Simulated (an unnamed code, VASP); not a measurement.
# One calculation of SnSe, two programs

```
Sn Se
1.0
     0.00000    3.38913    3.38913
     3.38913    0.00000    3.38913
     3.38913    3.38913    0.00000
Sn Se
1 1
Cartesian
  0.0000 0.0000 0.0000
  1.6946 1.6946 1.6946
```

Alike in both runs: task single point; functional PBE; k mesh 6 × 6 × 6; occupations fermi-dirac, width 0.02 eV; no spin polarisation.

|  | VASP | unnamed code |
| --- | --- | --- |
| version | VASP 6.6.1 | unnamed code |
| potentials or method | VASP PAW PBE potentials, release 64 (Sn_d, Se) | plane waves, PAW |
| plane-wave cutoff (eV) | 520 | 420 |
| valence electrons in the cell | 20 | 30 |

```csv
,VASP,unnamed code,unnamed code less VASP
pressure (GPa),0.0,0.0,0.00
```

VASP's potentials hold 20 valence electrons a cell and the unnamed code's 30, so a difference there can come from the potentials and not from the codes.

Run times:

- unnamed code: 1.1 s of wall time on 2 threads of an Arm Neoverse V2, started by `dft run input.yaml --threads 2 --pin off --max-ram 2764MiB --backend cpu --events-out ev --progress --plain --runs-dir out`.

Each time is that of a single run on a shared host, so it is rough. A run may also have computed things that aren't shown. The unnamed code was a development build. These times show the scale of the cost.
